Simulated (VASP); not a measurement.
# HfS2 in VASP: relaxation of the atoms with PBE+D3(BJ)

Aim: the relaxation of the atoms of HfS2 with PBE+D3(BJ).

All numbers are computed with VASP 6.6.1; they aren't measurements. Logs are shortened: lines on timing, memory, paths and dates and some standing lists are left out, and cuts for length are marked.

## 1. The cell of the first run

The cell holds a slab with vacuum, 6 atoms: a = 3.618 Å, b = 3.618 Å, c = 23.322 Å, α = 90.00°, β = 90.00°, γ = 120.00°.

## 2. Relaxation of the atoms, PBE+D3(BJ)

Input file INCAR:

```
SYSTEM = HfS2
PREC = Accurate
ENCUT = 450
EDIFF = 1E-7
ISMEAR = 0
SIGMA = 0.05
LREAL = .FALSE.
LASPH = .TRUE.
NELM = 120
ALGO = Normal
ISIF = 2
LWAVE = .FALSE.
LCHARG = .FALSE.
LDIPOL = .TRUE.
IDIPOL = 3
DIPOL = 0.5 0.5 0.394
GGA = PE
IVDW = 12
IBRION = 2
NSW = 40
EDIFFG = -0.003
GGA_COMPAT = .FALSE.
NELMIN = 4
NELMDL = -8
```

Input file KPOINTS:

```
Automatic mesh
0
G
  9 9 1
  0 0 0
```

Input file POSCAR:

```
HfS2
1.0
    3.6183522346      0.0000000000      0.0000000000
   -1.8091761173      3.1335849550      0.0000000000
    0.0000000000      0.0000000000     23.3215597949
S Hf
4 2
Selective dynamics
Direct
    0.6666666667      0.3333333333      0.1929545039  F F F
    0.3333333333      0.6666666667      0.3177651908  F F T
    0.3333333333      0.6666666667      0.4695989459  F F T
    0.6666666667      0.3333333333      0.5944096328  F F T
    0.0000000000      0.0000000000      0.2553598473  F F T
    1.0000000000      1.0000000000      0.5320042894  F F T
```

Potentials or basis: VASP PAW PBE potentials, release 64 (S, Hf_pv).

Started as:

```
cat potpaw_PBE.64/S/POTCAR potpaw_PBE.64/Hf_pv/POTCAR > POTCAR
mpirun -np 1 vasp_std > vasp.out
```

OUTCAR:

```text
SYSTEM = HfS2
   PREC = Accurate
   ENCUT = 450
   EDIFF = 1E-7
   ISMEAR = 0
   LREAL = .FALSE.
   LASPH = .TRUE.
   NELM = 120
   ISIF = 2
   GGA = PE
   IVDW = 12
   IBRION = 2
   NSW = 40
   EDIFFG = -0.003
   NELMIN = 4
   NELMDL = -8
 IVDW          = 12

 ion  position               nearest neighbor table
   1  0.667  0.333  0.193-   5 2.55   5 2.55   5 2.55
   2  0.333  0.667  0.318-   5 2.55   5 2.55   5 2.55
   3  0.333  0.667  0.470-   6 2.55   6 2.55   6 2.55
   4  0.667  0.333  0.594-   6 2.55   6 2.55   6 2.55
   5  0.000  0.000  0.255-   1 2.55   1 2.55   1 2.55   2 2.55   2 2.55   2 2.55
   6  0.000  0.000  0.532-   4 2.55   4 2.55   4 2.55   3 2.55   3 2.55   3 2.55

  LATTYP: Found a hexagonal cell.
 ALAT       =     3.6183522346
 C/A-ratio  =     6.4453536535

  Lattice vectors:

 A1 = (   3.6183522346,   0.0000000000,   0.0000000000)
 A2 = (  -1.8091761173,   3.1335849550,   0.0000000000)
 A3 = (   0.0000000000,   0.0000000000,  23.3215597949)

Analysis of symmetry for initial positions (statically):
=====================================================================
 Subroutine PRICEL returns:
 Original cell was already a primitive cell.

 Routine SETGRP: Setting up the symmetry group for a
 hexagonal supercell.

 Subroutine GETGRP returns: Found 12 space group operations
 (whereof  6 operations were pure point group operations)
 out of a pool of 24 trial point group operations.

The static configuration has the point symmetry C_3v.
 The point group associated with its full space group is D_3h.

Analysis of symmetry for dynamics (positions and initial velocities):
=====================================================================
 Subroutine PRICEL returns:
 Original cell was already a primitive cell.

 Routine SETGRP: Setting up the symmetry group for a
 hexagonal supercell.

 Subroutine GETGRP returns: Found 12 space group operations
 (whereof  6 operations were pure point group operations)
 out of a pool of 24 trial point group operations.

The dynamic configuration has the point symmetry C_3v.
 The point group associated with its full space group is D_3h.

Analysis of constrained symmetry for selective dynamics:
=====================================================================
 Subroutine PRICEL returns:
 Original cell was already a primitive cell.

 Routine SETGRP: Setting up the symmetry group for a
 hexagonal supercell.

 Subroutine GETGRP returns: Found  6 space group operations
[... 122 lines left out ...]
   LORBIT       =      0    0 simple, 1 ext, 2 COOP (PROOUT), +10 PAW based schemes
   GGA     = PE    functional components
   LHFCALC =     F    Hartree Fock is set to
   AEXX    =    0.0000 exact exchange contribution
   IVDW    =    12    specifies the selected vdW correction
   LEPSILON=     F    determine dielectric tensor
   LRPA    =     F    only Hartree local field effects (RPA)
 conjugate gradient relaxation of ions
 non-spin polarized calculation
 Gauss-broadening in eV      SIGMA  =   0.05
  energy-cutoff  :      450.00
  volume of cell :      264.43
 maximum number of plane-waves:      5769
 NGX is ok and might be reduce to    28
   NGX = 13   NGY = 13   NGZ = 81

--------------------------------------- Ionic step        1  -------------------------------------------

 number of electron      44.0000000 magnetization

 Free energy of the ion-electron system (eV)
  ---------------------------------------------------
  ext. energy  EPLUGINS =         0.00000000
  ---------------------------------------------------
  free energy    TOTEN  =       -45.82223396 eV

  energy without entropy =      -45.82223396  energy(sigma->0) =      -45.82223396

------------------------ aborting loop because EDIFF is reached ----------------------------------------

 Edisp (eV)   -1.57245

 E8    (eV) :    -0.6971
[... 117 lines left out ...]
  FREE ENERGIE OF THE ION-ELECTRON SYSTEM (eV)
  ---------------------------------------------------
  free  energy   TOTEN  =       -47.3952863428 eV

  energy  without entropy=      -47.3952863428  energy(sigma->0) =      -47.39528634

 vacuum level on the upper side and lower side of the slab       (xc-potential included)         0.003        -0.024

[... ionic steps 4 to 37 ...]

--------------------------------------- Ionic step       38  -------------------------------------------

 number of electron      43.9999999 magnetization

------------------------ aborting loop because EDIFF is reached ----------------------------------------
[... 77 lines left out ...]
  FREE ENERGIE OF THE ION-ELECTRON SYSTEM (eV)
  ---------------------------------------------------
  free  energy   TOTEN  =       -47.3987060312 eV

  energy  without entropy=      -47.3987060312  energy(sigma->0) =      -47.39870603

 dipolmoment           0.000000      0.000000      0.000008 electrons x Angstroem

--------------------------------------- Ionic step       40  -------------------------------------------

 number of electron      44.0000000 magnetization

 dipolmoment           0.000000      0.000000     -0.000040 electrons x Angstroem

 Free energy of the ion-electron system (eV)
  ---------------------------------------------------
  ext. energy  EPLUGINS =         0.00000000
  ---------------------------------------------------
  free energy    TOTEN  =       -45.80568479 eV

  energy without entropy =      -45.80568479  energy(sigma->0) =      -45.80568479

 E-fermi :  -1.2607     XC(G=0):  -5.3150

 val. band max:       -1.5089168644   @ k =   0.0000   0.0000   0.0000
 cond. band min:      -0.3690507369   @ k =   0.4444  -0.0000   0.0000
 fundamental gap:      1.1398661275
 Fermi energy:        -1.2607184977

 k-point     1 :       0.0000    0.0000    0.0000
  band No.  band energies     occupation
      1     -32.1617      2.00000
      2     -32.1610      2.00000
      3     -32.0468      2.00000
      4     -32.0468      2.00000
      5     -32.0460      2.00000
      6     -32.0460      2.00000
[... 337 lines left out ...]
     25       1.9840      0.00000
     26       2.0638      0.00000

------------------------ aborting loop because EDIFF is reached ----------------------------------------

 vacuum level on the upper side and lower side of the slab       (xc-potential included)        -0.011        -0.011

 Edisp (eV)   -1.59302

 E8    (eV) :    -0.7062

  FORCE on cell =-STRESS in cart. coord.  units (eV):
  Direction    XX          YY          ZZ          XY          YZ          ZX
  --------------------------------------------------------------------------------------
  -------------------------------------------------------------------------------------
  Total      -0.48994    -0.48994    -0.06510     0.00000     0.00000     0.00000
  in kB      -2.96855    -2.96855    -0.39444     0.00000     0.00000     0.00000
  external pressure =       -2.11 kB  Pullay stress =        0.00 kB
[... 21 lines left out ...]
  FREE ENERGIE OF THE ION-ELECTRON SYSTEM (eV)
  ---------------------------------------------------
  free  energy   TOTEN  =       -47.3987060822 eV

  energy  without entropy=      -47.3987060822  energy(sigma->0) =      -47.39870608

 reached required accuracy - stopping structural energy minimisation

 vacuum level on the upper side and lower side of the slab         4.828         4.827
```

Run time: 69 min. Hardware: 1 thread of AMD EPYC, shared host; peak memory 0.37 GiB.

Results:

```
Free energy                : -47.3987 eV
Energy gained by relaxing  : 0.7 meV/atom
Ionic steps                : 40
Band gap on the k mesh     : 1.14 eV (least direct gap 1.92 eV)
Dispersion energy per atom : -0.266 eV
```

The path:
| step | energy change (eV) | largest force on free atoms (eV/Å) | pressure (GPa) |
| --- | --- | --- | --- |
| 1 | 0.0000 | 0.0724 | -0.46 |
| 2 | -0.0006 | 0.0470 | -0.38 |
| 3 | -0.0006 | 0.0462 | -0.36 |
| 4 | -0.0007 | 0.0165 | -0.33 |
| 5 | -0.0008 | 0.0232 | -0.32 |
| 6 | -0.0008 | 0.0225 | -0.31 |
| 7 | -0.0009 | 0.0285 | -0.29 |
| 8 | -0.0009 | 0.0540 | -0.26 |
| 9 | -0.0010 | 0.0330 | -0.28 |
| 10 | -0.0010 | 0.0303 | -0.28 |
| 11 | -0.0011 | 0.0241 | -0.27 |
| 12 | -0.0011 | 0.0426 | -0.26 |
| 13 | -0.0012 | 0.0429 | -0.26 |
| 14 | -0.0014 | 0.0439 | -0.25 |
| 15 | -0.0018 | 0.0457 | -0.24 |
| 16 | -0.0024 | 0.0489 | -0.22 |
| 17 | -0.0033 | 0.0544 | -0.17 |
| 18 | -0.0031 | 0.1566 | -0.23 |
| 19 | -0.0036 | 0.0483 | -0.20 |
| 20 | -0.0038 | 0.0210 | -0.26 |
| 21 | -0.0038 | 0.0122 | -0.24 |
| 22 | -0.0038 | 0.0116 | -0.25 |
| 23 | -0.0039 | 0.0169 | -0.25 |
| 24 | -0.0039 | 0.0105 | -0.25 |
| 25 | -0.0039 | 0.0086 | -0.24 |
| 26 | -0.0039 | 0.0097 | -0.24 |
| 27 | -0.0039 | 0.0053 | -0.24 |
| 28 | -0.0039 | 0.0105 | -0.22 |
| 29 | -0.0039 | 0.0088 | -0.22 |
| 30 | -0.0039 | 0.0102 | -0.22 |
| 31 | -0.0039 | 0.0201 | -0.21 |
| 32 | -0.0039 | 0.0197 | -0.21 |
| 33 | -0.0039 | 0.0186 | -0.21 |
| 34 | -0.0039 | 0.0157 | -0.21 |
| 35 | -0.0040 | 0.0105 | -0.21 |
| 36 | -0.0040 | 0.0139 | -0.22 |
| 37 | -0.0040 | 0.0059 | -0.21 |
| 38 | -0.0040 | 0.0067 | -0.21 |
| 39 | -0.0040 | 0.0031 | -0.21 |
| 40 | -0.0040 | 0.0028 | -0.21 |

Final structure:
```yaml
crystal:
  lattice:
    - [3.61835, 0.00000, 0.00000]
    - [-1.80918, 3.13358, 0.00000]
    - [0.00000, 0.00000, 23.32156]
  atoms:
    - { symbol: S, position: [0.66667, 0.33333, 0.19295] }
    - { symbol: S, position: [0.33333, 0.66667, 0.31710] }
    - { symbol: S, position: [0.33333, 0.66667, 0.46370] }
    - { symbol: S, position: [0.66667, 0.33333, 0.58786] }
    - { symbol: Hf, position: [0.00000, 0.00000, 0.25512] }
    - { symbol: Hf, position: [0.00000, 0.00000, 0.52569] }
```

Levels at points of the mesh, in eV from the valence-band top:
```tsv
k point	band 20	band 21	band 22	band 23	band 24	band 25
(0.00, 0.00, 0.00)	-0.06	0.00	0.00	2.05	2.05	2.06
```

Caveat: spin-orbit coupling is left out, which moves the levels of the heavy elements.
